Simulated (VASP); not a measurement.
# Co2PtO4: single point with PBEsol

The system is Co2PtO4, a slab with vacuum.

```
O Co Pt
1.0
     2.81018    0.00000    0.00000
    -1.40509    2.43369    0.00000
     0.00000    0.00000   22.82532
O Co Pt
4 2 1
Direct
  0.00000 0.00000 0.32858
  0.66667 0.33333 0.41298
  0.66667 0.33333 0.58702
  0.33333 0.66667 0.67142
  0.33333 0.66667 0.37078
  0.00000 0.00000 0.62922
  0.66667 0.33333 0.50000
```

| Item | Value |
| --- | --- |
| Program | VASP 6.6.1 |
| Task | single point |
| Functional | PBEsol |
| Potentials or basis | VASP PAW PBE potentials, release 64 (O, Co, Pt) |
| Cutoff | 520 eV |
| k mesh | 12 × 12 × 1 |
| Occupations | gaussian, width 0.1 eV |
| Spin | no spin polarisation |

```yaml
Largest_force: 1.744 eV/Å
Band_gap_on_the_k_mesh: zero (band 26 reaches -1.36 eV, above the bottom of band 27 at -1.49 eV)
```

Forces in eV/Å, atoms in the order of the input:
```
O    0.000  0.000  1.186
O    0.000  0.000  0.141
O    0.000  0.000 -0.176
O    0.000  0.000 -1.377
Co   0.000  0.000 -1.508
Co   0.000  0.000  1.744
Pt   0.000  0.000 -0.009
```

Levels at points of the mesh, in eV from the Fermi level:
```tsv
k point	band 24	band 25	band 26	band 27	band 28	band 29
(0.00, 0.00, 0.00)	-0.67	-0.67	-0.09	0.02	2.41	2.41
(0.50, 0.00, 0.00)	-0.36	-0.34	0.01	0.95	1.81	2.24
```

Run time: 7.9 min on 1 thread of Intel Xeon 6975P-C, with other jobs on the host, peak memory 0.37 GiB.

Caveat: the PAW data sets were made with another functional, which shifts forces and pressure a little; spin-orbit coupling is left out, which moves the levels of the heavy elements; the run has no spin polarisation; semilocal functionals often make such compounds metallic where correlation or magnetic order opens a gap, which also shifts bond lengths. Spin polarisation is off, so any magnetic state and its effect on volume and gap are missing.
